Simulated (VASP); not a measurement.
Input of a VASP 6.6.1 run:

Contents of INCAR:

```
ALGO = Normal
EDIFF = 1E-6
ENCUT = 500
GGA = PE
GGA_COMPAT = False
ISIF = 2
ISMEAR = 0
LASPH = True
LCHARG = False
LREAL = False
LWAVE = False
NBANDS = 17
NELM = 120
PREC = Accurate
SIGMA = 0.01
```

Contents of KPOINTS:

```
k-points
0
Gamma
  6 6 6
```

Contents of POSCAR:

```
PbS
1.0
    0.0000000000      3.0336884896      3.0336884896
    3.0336884896      0.0000000000      3.0336884896
    3.0336884896      3.0336884896      0.0000000000
Pb S
1 1
Direct
    0.0000000000      0.0000000000      0.0000000000
    0.5000000000      0.5000000000      0.5000000000
```

Potentials or basis: VASP PAW PBE potentials, release 64 (Pb_d, S).

Launch:

```bash
$ cat potpaw_PBE.64/Pb_d/POTCAR potpaw_PBE.64/S/POTCAR > POTCAR
$ mpirun -np 1 vasp_std > vasp.out
```

**Question.** Estimate the band gap on the k mesh.

**Answer.** 0.59 eV.

**Question.** Predict the pressure.

**Answer.** -1.5 GPa.

Caveat: spin-orbit coupling is left out, which moves the levels of the heavy elements. A k mesh can miss the band edges.

Timing: the PBE single point behind this (2 atoms in its input) needed 16 s (wall time) on one MPI rank of Intel Xeon 8259CL. The host was shared, so the time is rough.
